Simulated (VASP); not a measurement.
# Mo (Im-3m) in VASP: single point with PBE

Aim: the single point of Mo with PBE.

All numbers are computed with VASP 6.6.1; they aren't measurements. Logs are shortened: lines on timing, memory, paths and dates and some standing lists are left out, and cuts for length are marked.

## Step 1: The cell of the first run

It takes space group Im-3m (No. 229, cubic). Conventional cell: a = 3.161 Å, b = 3.161 Å, c = 3.161 Å, α = 90.00°, β = 90.00°, γ = 90.00°. Within 3.6 Å of Mo (site symmetry m-3m) lie 14 Mo at 2.74 to 3.16 Å.

## Step 2: Single point, PBE

INCAR

```
SYSTEM = Mo
PREC = Accurate
ENCUT = 500
EDIFF = 1E-6
ISMEAR = 1
SIGMA = 0.1
LREAL = .FALSE.
LASPH = .TRUE.
NELM = 120
ALGO = Normal
ISIF = 2
LWAVE = .FALSE.
LCHARG = .FALSE.
GGA = PE
NBANDS = 13
GGA_COMPAT = .FALSE.
```

KPOINTS

```
Automatic mesh
0
G
  17 17 17
  0 0 0
```

POSCAR

```
Mo
1.0
   -1.5806560834      1.5806560834      1.5806560834
    1.5806560834     -1.5806560834      1.5806560834
    1.5806560834      1.5806560834     -1.5806560834
Mo
1
Direct
    0.0000000000      0.0000000000      0.0000000000
```

Potentials or basis: VASP PAW PBE potentials, release 64 (Mo_sv).

Launch:

```bash
cat potpaw_PBE.64/Mo_sv/POTCAR > POTCAR
mpirun -np 1 vasp_std > vasp.out
```

OUTCAR:

```text
SYSTEM = Mo
   PREC = Accurate
   ENCUT = 500
   EDIFF = 1E-6
   ISMEAR = 1
   LREAL = .FALSE.
   LASPH = .TRUE.
   NELM = 120
   ISIF = 2
   GGA = PE

 ion  position               nearest neighbor table
   1  0.000  0.000  0.000-

  LATTYP: Found a body centered cubic cell.
 ALAT       =     3.1613121668

  Lattice vectors:

 A1 = (  -1.5806560834,   1.5806560834,   1.5806560834)
 A2 = (   1.5806560834,  -1.5806560834,   1.5806560834)
 A3 = (   1.5806560834,   1.5806560834,  -1.5806560834)

Analysis of symmetry for initial positions (statically):
=====================================================================
 Subroutine PRICEL returns:
 Original cell was already a primitive cell.

 Routine SETGRP: Setting up the symmetry group for a
 body centered cubic supercell.

 Subroutine GETGRP returns: Found 48 space group operations
 (whereof 48 operations were pure point group operations)
 out of a pool of 48 trial point group operations.

The static configuration has the point symmetry O_h .

Analysis of symmetry for dynamics (positions and initial velocities):
=====================================================================
 Subroutine PRICEL returns:
 Original cell was already a primitive cell.

 Routine SETGRP: Setting up the symmetry group for a
 body centered cubic supercell.

 Subroutine GETGRP returns: Found 48 space group operations
 (whereof 48 operations were pure point group operations)
 out of a pool of 48 trial point group operations.

The dynamic configuration has the point symmetry O_h .

 Subroutine INISYM returns: Found 48 space group operations
 (whereof 48 operations are pure point group operations),
 and found     1 'primitive' translations

----------------------------------------------------------------------------------------

                                     Primitive cell

  volume of cell :      15.7969

  direct lattice vectors                    reciprocal lattice vectors
    -1.580656083  1.580656083  1.580656083     0.000000000  0.316324345  0.316324345
     1.580656083 -1.580656083  1.580656083     0.316324345  0.000000000  0.316324345
     1.580656083  1.580656083 -1.580656083     0.316324345  0.316324345  0.000000000

  length of vectors
     2.737776646  2.737776646  2.737776646     0.447350179  0.447350179  0.447350179

  position of ions in fractional coordinates (direct lattice)
     0.000000000  0.000000000  0.000000000

  ion indices of the primitive-cell ions
   primitive index   ion index
                 1           1

----------------------------------------------------------------------------------------

 KPOINTS: Automatic mesh

Automatic generation of k-mesh.
 Grid dimensions read from file:
 generate k-points for:   17   17   17

 Generating k-lattice:

  Cartesian coordinates                     Fractional coordinates (reciprocal lattice)
     0.000000000  0.018607314  0.018607314     0.058823529  0.000000000  0.000000000
     0.018607314  0.000000000  0.018607314     0.000000000  0.058823529  0.000000000
     0.018607314  0.018607314  0.000000000     0.000000000  0.000000000  0.058823529

  Length of vectors
     0.026314716  0.026314716  0.026314716

  Shift w.r.t. Gamma in fractional coordinates (k-lattice)
     0.000000000  0.000000000  0.000000000

 Subroutine IBZKPT returns following result:
 ===========================================

 Found    165 irreducible k-points:

 Following reciprocal coordinates:
            Coordinates               Weight
  0.000000  0.000000  0.000000      1.000000
  0.058824  0.000000  0.000000     12.000000
  0.117647  0.000000  0.000000     12.000000
  0.176471  0.000000  0.000000     12.000000
  0.235294  0.000000  0.000000     12.000000
  0.294118  0.000000  0.000000     12.000000
[... 16 lines left out ...]
  0.411765  0.117647  0.000000     48.000000
  0.176471  0.176471  0.000000     24.000000
 [... further k-points ...]
   k-points           NKPTS =    165   k-points in BZ     NKDIM =    165   number of bands    NBANDS=     13
   number of dos      NEDOS =    301   number of ions     NIONS =      1
   total plane-waves  NPLWV =   8000
   dimension x,y,z NGX =    20 NGY =   20 NGZ =   20
   dimension x,y,z NGXF=    40 NGYF=   40 NGZF=   40
   ions per type =               1
   NGX,Y,Z   is equivalent  to a cutoff of  12.14, 12.14, 12.14 a.u.
   NGXF,Y,Z  is equivalent  to a cutoff of  24.29, 24.29, 24.29 a.u.
 SYSTEM =  Mo
   PREC   = accura    normal or accurate (medium, high low for compatibility)
   ISTART =      0    job   : 0-new  1-cont  2-samecut
   ICHARG =      2    charge: 1-file 2-atom 10-const
   ISPIN  =      1    spin polarized calculation?
   LNONCOLLINEAR =      F non collinear calculations
   LSORBIT =      F    spin-orbit coupling
   LASPH  =      T    aspherical Exc in radial PAW
   ENCUT  =  500.0 eV  36.75 Ry    6.06 a.u.   4.99  4.99  4.99*2*pi/ulx,y,z
   NELM   =    120;   NELMIN=  2; NELMDL= -5     # of ELM steps
   EDIFF  = 0.1E-05   stopping-criterion for ELM
   LREAL  =      F    real-space projection
   EDIFFG = 0.1E-04   stopping-criterion for IOM
   NSW    =      0    number of steps for IOM
   IBRION =     -1    ionic relax: 0-MD 1-quasi-New 2-CG
   NFREE  =      0    steps in history (QN), initial steepest desc. (CG)
   ISIF   =      2    stress and relaxation
   ISYM   =      2    0-nonsym 1-usesym 2-fastsym
   POTIM  = 0.5000    time-step for ionic-motion
   TEBEG  =    0.0;   TEEND  =   0.0 temperature during run
   PSTRESS=    0.0 pullay stress
   NELECT =      14.0000    total number of electrons
   NUPDOWN=      -1.0000    fix difference up-down
   EMIN   =  10.00;   EMAX   =-10.00  energy-range for DOS
   EFERMI =   0.00;   METHOD = LEGACY
   ISMEAR =     1;   SIGMA  =   0.10  broadening in eV -4-tet -1-fermi 0-gaus
   EFERMI_NEDOS =   21; number of points for ismear=-14 and -15
   IALGO  =     38    algorithm
   IMIX   =      4    mixing-type and parameters
     AMIX     =   0.40;   BMIX     =  1.00
     AMIX_MAG =   1.60;   BMIX_MAG =  1.00
  volume/ion in A,a.u.               =      15.80       106.60
  Fermi-wavevector in a.u.,A,eV,Ry     =   1.572510  2.971613 33.644326  2.472788
  Thomas-Fermi vector in A             =   2.673934
   LORBIT       =      0    0 simple, 1 ext, 2 COOP (PROOUT), +10 PAW based schemes
   GGA     = PE    functional components
   LHFCALC =     F    Hartree Fock is set to
   AEXX    =    0.0000 exact exchange contribution
   IVDW    =     0    specifies the selected vdW correction
   LEPSILON=     F    determine dielectric tensor
   LRPA    =     F    only Hartree local field effects (RPA)
 non-spin polarized calculation
 Methfessel and Paxton  Order N= 1 SIGMA  =   0.10
  energy-cutoff  :      500.00
  volume of cell :       15.80
 maximum number of plane-waves:       414
   NGX =  9   NGY =  9   NGZ =  9

 number of electron      14.0000004 magnetization

 Free energy of the ion-electron system (eV)
  ---------------------------------------------------
  ext. energy  EPLUGINS =         0.00000000
  ---------------------------------------------------
  free energy    TOTEN  =       -10.93775476 eV

  energy without entropy =      -10.93789682  energy(sigma->0) =      -10.93780211

 E-fermi :  12.4643     XC(G=0): -13.3326

 val. band max:       12.4305818480   @ k =   0.3529   0.0588   0.0588
 cond. band min:      12.4899208543   @ k =  -0.3529   0.3529   0.2353
 fundamental gap:      0.0593390063
 Fermi energy:        12.4642843853

 k-point     1 :       0.0000    0.0000    0.0000
  band No.  band energies     occupation
      1     -48.8630      2.00000
      2     -22.1527      2.00000
      3     -22.1527      2.00000
      4     -22.1527      2.00000
      5       5.2239      2.00000
      6      11.0762      2.00000
      7      11.0762      2.00000
      8      11.0762      2.00000
      9      14.0634     -0.00000
     10      14.0635     -0.00000
     11      27.2416      0.00000
     12      27.2416      0.00000
     13      27.2416      0.00000

 k-point     2 :       0.0588    0.0000    0.0000
  band No.  band energies     occupation
      1     -48.8547      2.00000
      2     -22.2016      2.00000
      3     -22.1678      2.00000
      4     -22.1531      2.00000
      5       5.3757      2.00000
      6      10.9909      2.00000
      7      11.0625      2.00000
      8      11.2179      2.00000
      9      13.9373     -0.00000
     10      14.0657     -0.00000
     11      27.3549      0.00000
     12      27.4969      0.00000
     13      27.5376      0.00000

 k-point     3 :       0.1176    0.0000    0.0000
  band No.  band energies     occupation
      1     -48.8306      2.00000
      2     -22.3403      2.00000
      3     -22.2109      2.00000
      4     -22.1540      2.00000
      5       5.8066      2.00000
      6      10.7559      2.00000
      7      11.0004      2.00000
      8      11.6365      2.00000
      9      13.6695     -0.00000
     10      14.0787     -0.00000
     11      27.6146      0.00000
     12      28.2389      0.00000
     13      28.2512      0.00000
[... 305 lines left out ...]
 k-point    23 :       0.4118    0.1176    0.0000
  band No.  band energies     occupation
      1     -48.6034      2.00000
      2     -23.4396      2.00000
      3     -22.6407      2.00000
      4     -22.2283      2.00000
      5       7.5722      2.00000
      6       9.2051      2.00000
      7      12.5061      0.35625
      8      13.9566     -0.00000
      9      15.1863      0.00000
     10      18.0848      0.00000
     11      23.6597      0.00000
     12      25.0704      0.00000
     13      28.9824      0.00000

 k-point    24 :       0.1765    0.1765    0.0000
  band No.  band energies     occupation
      1     -48.6924      2.00000
      2     -23.0215      2.00000
      3     -22.4416      2.00000
      4     -22.2431      2.00000
      5       7.9756      2.00000
      6       9.8789      2.00000
      7      10.1999      2.00000
      8      13.2357     -0.00000
      9      14.5996      0.00000
     10      15.0783      0.00000
     11      27.1213      0.00000
     12      28.1060      0.00000
     13      30.9167      0.00000

 [... further k-points ...]

------------------------ aborting loop because EDIFF is reached ----------------------------------------

  FORCE on cell =-STRESS in cart. coord.  units (eV):
  Direction    XX          YY          ZZ          XY          YZ          ZX
  --------------------------------------------------------------------------------------
  -------------------------------------------------------------------------------------
  Total        0.0484985      0.0484985      0.0484985      0.0000000      0.0000000      0.0000000
  in kB        4.9188833      4.9188833      4.9188833      0.0000000      0.0000000      0.0000000
  external PRESSURE =       4.9188833 kB  Pullay stress =       0.0000000 kB

 VOLUME and BASIS-vectors are now :
 -----------------------------------------------------------------------------
  energy-cutoff  :      500.00
  volume of cell :       15.80
      direct lattice vectors                 reciprocal lattice vectors
    -1.580656083  1.580656083  1.580656083     0.000000000  0.316324345  0.316324345
     1.580656083 -1.580656083  1.580656083     0.316324345  0.000000000  0.316324345
     1.580656083  1.580656083 -1.580656083     0.316324345  0.316324345  0.000000000

 POSITION                                       TOTAL-FORCE (eV/Angst)
 -----------------------------------------------------------------------------------
      0.00000      0.00000      0.00000        -0.000000     -0.000000      0.000000
 -----------------------------------------------------------------------------------
    total drift:                                0.000000     -0.000000      0.000000

  FREE ENERGIE OF THE ION-ELECTRON SYSTEM (eV)
  ---------------------------------------------------
  free  energy   TOTEN  =       -10.9377547582 eV

  energy  without entropy=      -10.9378968242  energy(sigma->0) =      -10.93780211
```

Run time: 17 s. Hardware: 1 thread of Intel Xeon 8259CL, shared host; peak memory 0.14 GiB.

What came out:

| Property | Result |
| --- | --- |
| Free energy | -10.9378 eV |
| Pressure | 0.5 GPa |
| Band gap on the k mesh | zero (bands 7 and 8 overlap by 5.04 eV) |

Levels at points of the mesh, in eV from the Fermi level:
```tsv
k point	band 5	band 6	band 7	band 8	band 9	band 10
(0.00, 0.00, 0.00)	-7.24	-1.39	-1.39	-1.39	1.60	1.60
```

The gap in the log of VASP goes by the Fermi energy; the results here count the filled bands.